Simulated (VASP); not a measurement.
# Ni (Fm-3m) in VASP: a series of runs, part 2 of 2

VASP 6.6.1. Earlier steps stand in the parts before.

## 3. Single point, PBEsol, collinear spin, ferromagnetic start

INCAR reads:

```
ALGO = Normal ; EDIFF = 1E-6
ENCUT = 600 ; GGA = PS
GGA_COMPAT = False ; ISIF = 2
ISMEAR = 0 ; ISPIN = 2
LASPH = True ; LCHARG = False
LMAXMIX = 4 ; LORBIT = 11
LREAL = False ; LWAVE = False
MAGMOM = 0.24 ; NBANDS = 15
NELM = 200 ; NUPDOWN = 0.24
PREC = Accurate ; SIGMA = 0.1
```

KPOINTS reads:

```
k-points
0
Gamma
  13 13 13
```

POSCAR reads:

```
Ni
1.0
    0.0000000000      1.7690000000      1.7690000000
    1.7690000000      0.0000000000      1.7690000000
    1.7690000000      1.7690000000      0.0000000000
Ni
1
Direct
    0.0000000000      0.0000000000      0.0000000000
```

Potentials or basis: VASP PAW PBE potentials, release 64 (Ni).

The run is started by

```bash
cat potpaw_PBE.64/Ni/POTCAR > POTCAR
mpirun -np 1 vasp_std > vasp.out
```

OUTCAR:

```text
EDIFF = 1E-6
   ENCUT = 600
   GGA = PS
   ISIF = 2
   ISMEAR = 0
   ISPIN = 2
   LASPH = True
   LORBIT = 11
   LREAL = False
   NELM = 200
   NUPDOWN = 0.24
   PREC = Accurate

 ion  position               nearest neighbor table
   1  0.000  0.000  0.000-

  LATTYP: Found a face centered cubic cell.
 ALAT       =     3.5380000000

  Lattice vectors:

 A1 = (   0.0000000000,   1.7690000000,   1.7690000000)
 A2 = (   1.7690000000,   0.0000000000,   1.7690000000)
 A3 = (   1.7690000000,   1.7690000000,   0.0000000000)

Analysis of symmetry for initial positions (statically):
=====================================================================
 Subroutine PRICEL returns:
 Original cell was already a primitive cell.

 Routine SETGRP: Setting up the symmetry group for a
 face centered cubic supercell.

 Subroutine GETGRP returns: Found 48 space group operations
 (whereof 48 operations were pure point group operations)
 out of a pool of 48 trial point group operations.

The static configuration has the point symmetry O_h .

Analysis of symmetry for dynamics (positions and initial velocities):
=====================================================================
 Subroutine PRICEL returns:
 Original cell was already a primitive cell.

 Routine SETGRP: Setting up the symmetry group for a
 face centered cubic supercell.

 Subroutine GETGRP returns: Found 48 space group operations
 (whereof 48 operations were pure point group operations)
 out of a pool of 48 trial point group operations.

The dynamic configuration has the point symmetry O_h .

Analysis of structural, dynamic, and magnetic symmetry:
=====================================================================
 Subroutine PRICEL returns:
 Original cell was already a primitive cell.

 Routine SETGRP: Setting up the symmetry group for a
 face centered cubic supercell.

 Subroutine GETGRP returns: Found 48 space group operations
 (whereof 48 operations were pure point group operations)
 out of a pool of 48 trial point group operations.

The overall configuration has the point symmetry O_h .

 Subroutine INISYM returns: Found 48 space group operations
 (whereof 48 operations are pure point group operations),
 and found     1 'primitive' translations

----------------------------------------------------------------------------------------

                                     Primitive cell

  volume of cell :      11.0717

  direct lattice vectors                    reciprocal lattice vectors
     0.000000000  1.769000000  1.769000000    -0.282645562  0.282645562  0.282645562
     1.769000000  0.000000000  1.769000000     0.282645562 -0.282645562  0.282645562
     1.769000000  1.769000000  0.000000000     0.282645562  0.282645562 -0.282645562

  length of vectors
     2.501743792  2.501743792  2.501743792     0.489556475  0.489556475  0.489556475

  position of ions in fractional coordinates (direct lattice)
     0.000000000  0.000000000  0.000000000

  ion indices of the primitive-cell ions
   primitive index   ion index
                 1           1

----------------------------------------------------------------------------------------

 KPOINTS: k-points

Automatic generation of k-mesh.
 Grid dimensions read from file:
 generate k-points for:   13   13   13

 Generating k-lattice:

  Cartesian coordinates                     Fractional coordinates (reciprocal lattice)
[... 72 lines left out ...]
   NUPDOWN=       0.2400    fix difference up-down
   EMIN   =  10.00;   EMAX   =-10.00  energy-range for DOS
   EFERMI =   0.00;   METHOD = LEGACY
   ISMEAR =     0;   SIGMA  =   0.10  broadening in eV -4-tet -1-fermi 0-gaus
   EFERMI_NEDOS =   21; number of points for ismear=-14 and -15
   IALGO  =     38    algorithm
   IMIX   =      4    mixing-type and parameters
     AMIX     =   0.40;   BMIX     =  1.00
     AMIX_MAG =   1.60;   BMIX_MAG =  1.00
  volume/ion in A,a.u.               =      11.07        74.72
  Fermi-wavevector in a.u.,A,eV,Ry     =   1.582476  2.990445 34.072101  2.504229
  Thomas-Fermi vector in A             =   2.682393
   LORBIT       =     11    0 simple, 1 ext, 2 COOP (PROOUT), +10 PAW based schemes
   GGA     = PS    functional components
   LHFCALC =     F    Hartree Fock is set to
   AEXX    =    0.0000 exact exchange contribution
   IVDW    =     0    specifies the selected vdW correction
   LEPSILON=     F    determine dielectric tensor
   LRPA    =     F    only Hartree local field effects (RPA)
 spin polarized calculation
 Gauss-broadening in eV      SIGMA  =   0.10
  energy-cutoff  :      600.00
  volume of cell :       11.07
 maximum number of plane-waves:       381
   NGX =  9   NGY =  9   NGZ =  9

 number of electron      10.0000010 magnetization       0.2400000

 Free energy of the ion-electron system (eV)
  ---------------------------------------------------
  ext. energy  EPLUGINS =         0.00000000
  ---------------------------------------------------
  free energy    TOTEN  =        -6.06680507 eV

  energy without entropy =       -6.04955810  energy(sigma->0) =       -6.05818158

 E-fermi :   8.8573     XC(G=0): -13.3291

 val. band max:        8.8556554381   @ k =  -0.4615   0.2308   0.0769
 cond. band min:       8.7164854881   @ k =  -0.3077   0.4615   0.1538
 fundamental gap:     -0.1391699500
 Fermi energy:         8.6876201156

 spin component 1

 k-point     1 :       0.0000    0.0000    0.0000
  band No.  band energies     occupation
      1       0.0079      1.00000
      2       6.8056      1.00000
      3       6.8056      1.00000
      4       6.8056      1.00000
      5       7.9238      1.00000
      6       7.9238      1.00000
      7      32.4609      0.00000
      8      36.2019      0.00000
      9      36.2019      0.00000
     10      36.2019      0.00000
     11      39.1022      0.00000
     12      39.1022      0.00000
     13      39.1022      0.00000
     14      42.0965      0.00000
[... 403 lines left out ...]
      4       7.1826      1.00000
      5       8.6283      0.79905
      6       9.8949      0.00000
      7      16.7634      0.00000
      8      27.5375      0.00000
      9      29.1370      0.00000
     10      31.2822      0.00000
     11      41.1712      0.00000
     12      41.3812      0.00000
     13      44.2835      0.00000
     14      47.5745      0.00000
     15      55.3846      0.00000

 [... further k-points ...]

 spin component 2

 k-point     1 :       0.0000    0.0000    0.0000
  band No.  band energies     occupation
      1      -0.0105      1.00000
      2       7.0956      1.00000
      3       7.0956      1.00000
      4       7.0956      1.00000
      5       8.1531      1.00000
      6       8.1531      1.00000
      7      32.4003      0.00000
      8      36.1887      0.00000
      9      36.1887      0.00000
     10      36.1887      0.00000
     11      39.1376      0.00000
     12      39.1376      0.00000
     13      39.1376      0.00000
     14      42.0471      0.00000
[... 403 lines left out ...]
      4       7.4303      1.00000
      5       8.9196      0.18945
      6      10.0750      0.00000
      7      16.8609      0.00000
      8      27.5466      0.00000
      9      29.1589      0.00000
     10      31.2957      0.00000
     11      41.1570      0.00000
     12      41.3858      0.00000
     13      44.2967      0.00000
     14      47.6335      0.00000
     15      55.9376      0.00000

 [... further k-points ...]

------------------------ aborting loop because EDIFF is reached ----------------------------------------

  FORCE on cell =-STRESS in cart. coord.  units (eV):
  Direction    XX          YY          ZZ          XY          YZ          ZX
  --------------------------------------------------------------------------------------
  -------------------------------------------------------------------------------------
  Total       -0.9337907     -0.9337907     -0.9337907      0.0000000      0.0000000      0.0000000
  in kB     -135.1283983   -135.1283983   -135.1283983      0.0000000      0.0000000      0.0000000
  external PRESSURE =    -135.1283983 kB  Pullay stress =       0.0000000 kB

 VOLUME and BASIS-vectors are now :
 -----------------------------------------------------------------------------
  energy-cutoff  :      600.00
  volume of cell :       11.07
      direct lattice vectors                 reciprocal lattice vectors
     0.000000000  1.769000000  1.769000000    -0.282645562  0.282645562  0.282645562
     1.769000000  0.000000000  1.769000000     0.282645562 -0.282645562  0.282645562
     1.769000000  1.769000000  0.000000000     0.282645562  0.282645562 -0.282645562

 POSITION                                       TOTAL-FORCE (eV/Angst)
 -----------------------------------------------------------------------------------
      0.00000      0.00000      0.00000        -0.000000     -0.000000      0.000000
 -----------------------------------------------------------------------------------
    total drift:                                0.000000      0.000000      0.000000

  FREE ENERGIE OF THE ION-ELECTRON SYSTEM (eV)
  ---------------------------------------------------
  free  energy   TOTEN  =        -6.0668050651 eV

  energy  without entropy=       -6.0495581046  energy(sigma->0) =       -6.05818158

 total charge

# of ion       s       p       d       tot
------------------------------------------
    1        0.488   0.482   8.315   9.285

 magnetization (x)

# of ion       s       p       d       tot
------------------------------------------
    1       -0.005  -0.013   0.263   0.246
```

OSZICAR:

```text
N       E                     dE             d eps       ncg     rms          rms(c)
DAV:   1     0.351801582239E+02    0.35180E+02   -0.46750E+03  5367   0.952E+02
DAV:   2    -0.565108324647E+01   -0.40831E+02   -0.37970E+02  5656   0.174E+02
DAV:   3    -0.728857095685E+01   -0.16375E+01   -0.16096E+01  6209   0.333E+01
DAV:   4    -0.729885820004E+01   -0.10287E-01   -0.10285E-01  6127   0.253E+00
DAV:   5    -0.729899209090E+01   -0.13389E-03   -0.13389E-03  6280   0.262E-01    0.103E+01
DAV:   6    -0.652959047080E+01    0.76940E+00   -0.16970E+01  7301   0.446E+01    0.641E+00
DAV:   7    -0.608498172236E+01    0.44461E+00   -0.32058E+00  6867   0.173E+01    0.158E+00
DAV:   8    -0.606943469707E+01    0.15547E-01   -0.29125E-02  6086   0.110E+00    0.597E-01
DAV:   9    -0.606738528615E+01    0.20494E-02   -0.11834E-03  8286   0.183E-01    0.222E-01
DAV:  10    -0.606679954592E+01    0.58574E-03   -0.70551E-04  8301   0.126E-01    0.491E-02
DAV:  11    -0.606680475734E+01   -0.52114E-05   -0.88564E-06  5801   0.246E-02    0.153E-02
DAV:  12    -0.606680506513E+01   -0.30779E-06   -0.93283E-07  5703   0.806E-03
   1 F= -.60668051E+01 E0= -.60581816E+01  d E =-.172470E-01  mag=     0.2400
```

It took 41 s on 1 thread of Intel Xeon 8481C, shared host; peak memory 0.15 GiB.

What came out:

```
Free energy                                           : -6.0668 eV
Pressure                                              : -13.5 GPa
Net moment                                            : 0.24 μB per cell
Site moments                                          : Ni +0.25 μB
Valence electrons inside the program's atomic spheres : Ni 9.29
```

Caveat: the cell stands under tension; the PAW data sets were made with another functional, which shifts forces and pressure a little; the total moment is fixed, so each spin has its own Fermi level and the state may be an excited one.

## 4. Single point, PBEsol, collinear spin, ferromagnetic start

INCAR reads:

```
SYSTEM = Ni
ALGO     = Normal         ! electronic algorithm
EDIFF    = 1E-6           ! SCF threshold, eV
ENCUT    = 600            ! plane-wave cutoff, eV
GGA      = PS             ! functional
GGA_COMPAT= .False.      
ISIF     = 2              ! what is computed and relaxed
ISMEAR   = 0              ! smearing method
ISPIN    = 2              ! spin polarisation
LASPH    = .True.         ! aspherical terms in the spheres
LCHARG   = .False.        ! write CHGCAR
LMAXMIX  = 4              ! l up to which the mixer works
LORBIT   = 11             ! projections on sites
LREAL    = .False.        ! projectors in reciprocal space
LWAVE    = .False.        ! write WAVECAR
MAGMOM   = 0.48           ! initial moments
NBANDS   = 15             ! bands
NELM     = 200            ! most SCF steps
NUPDOWN  = 0.48           ! fixed moment
PREC     = Accurate       ! precision mode
SIGMA    = 0.1            ! smearing width, eV
```

KPOINTS reads:

```
k-points
0
Gamma
  13 13 13
  0 0 0
```

POSCAR is that of step 3.

The run is started by

```bash
cat potpaw_PBE.64/Ni/POTCAR > POTCAR
mpirun -np 1 vasp_std > vasp.out
```

Wall time 28 s (1 thread of Intel Xeon 8481C, shared host); peak memory 0.15 GiB.

The run converged. Its results:

| Item | Value |
| --- | --- |
| Free energy | -6.0952 eV |
| Pressure | -13.1 GPa |
| Net moment | 0.48 μB per cell |
| Site moments | Ni +0.49 μB |
| Valence electrons inside the program's atomic spheres | Ni 9.28 |

Caveat: the cell stands under tension; the PAW data sets were made with another functional, which shifts forces and pressure a little; the total moment is fixed, so each spin has its own Fermi level and the state may be an excited one.

## 5. Overview

| fixed moment (μB) | pressure (GPa) | moment (μB) |
| --- | --- | --- |
| 1.67 | 2.6 | 1.67 |
| 0.24 | -13.5 | 0.24 |
| 0.48 | -13.1 | 0.48 |

Alike in all rows: task single point; level PBEsol; potentials or basis VASP PAW PBE potentials, release 64 (Ni); spin collinear, ferromagnetic start; cell as given; k mesh 13 × 13 × 13; cutoff (eV) 600; smearing gaussian 0.1 eV.

Caveats: the PAW data sets were made with another functional, which shifts forces and pressure a little; the total moment is fixed, so each spin has its own Fermi level and the state may be an excited one; the cell stands under tension (at least some runs).

Total energies depend on the potentials used, so only differences within one code and one set of settings carry meaning.
